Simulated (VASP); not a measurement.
Set up this calculation in VASP 6.6.1, as the native input.

```
Task                   : single point
Functional             : r2SCAN
Potentials or basis    : VASP PAW PBE potentials, release 64 (Fe_sv)
Cutoff                 : 660 eV
k mesh                 : 10 × 10 × 10
Occupations            : gaussian, width 0.1 eV
Spin                   : no spin polarisation
Dipole correction      : no
Second run             : valence_matched
Further INCAR settings : ALGO = Normal; EDIFF = 1e-06; NBANDS = 23
```

Crystal: Fe.

```
Fe
1.0
    -1.23247    1.23247    3.61070
     1.23247   -1.23247    3.61070
     1.23247    1.23247   -3.61070
Fe
2
Cartesian
  0.0000 0.0000 6.1479
  0.0000 0.0000 1.0735
```

One way to write it, as run:

POSCAR

```
Fe
1.0
   -1.2324727939      1.2324727939      3.6107022369
    1.2324727939     -1.2324727939      3.6107022369
    1.2324727939      1.2324727939     -3.6107022369
Fe
2
Direct
    0.8513469090      0.8513469090      0.0000000000
    0.1486530910      0.1486530910      0.0000000000
```

INCAR.step1

```
PREC = Accurate
ENCUT = 660
ISMEAR = 0
SIGMA = 0.1
LREAL = False
LASPH = True
NELM = 120
NBANDS = 23
GGA = PE
ALGO = Normal
EDIFF = 1E-5
LWAVE = True
LCHARG = False
GGA_COMPAT = False
```

INCAR.step2

```
PREC = Accurate
ENCUT = 660
EDIFF = 1E-6
ISMEAR = 0
SIGMA = 0.1
LREAL = False
LASPH = True
NELM = 120
ALGO = Normal
ISIF = 2
LWAVE = False
LCHARG = False
METAGGA = R2SCAN
LMIXTAU = True
NBANDS = 23
ISTART = 1
GGA_COMPAT = False
```

KPOINTS

```
Automatic mesh
0
Gamma
  10 10 10
```

Potentials or basis: VASP PAW PBE potentials, release 64 (Fe_sv).

Command:

```sh
$ cat potpaw_PBE.64/Fe_sv/POTCAR > POTCAR
$ cp INCAR.step1 INCAR
$ mpirun -np 1 vasp_std > vasp.out
$ cp INCAR.step2 INCAR
$ mpirun -np 1 vasp_std > vasp.out
```

It gave:

- Pressure: -2.4 GPa
- Largest force: 0.008 eV/Å
- Band gap on the k mesh: zero (band 16 reaches 13.70 eV, above the bottom of band 17 at 11.59 eV)

Caveat: the k points lie up to 0.36 Å⁻¹ apart; the PAW data sets were made with another functional, which shifts forces and pressure a little; the run has no spin polarisation.

It took 8 min on 1 thread of AMD EPYC 9R14 (Zen 4) (shared host), peak memory 0.21 GiB.
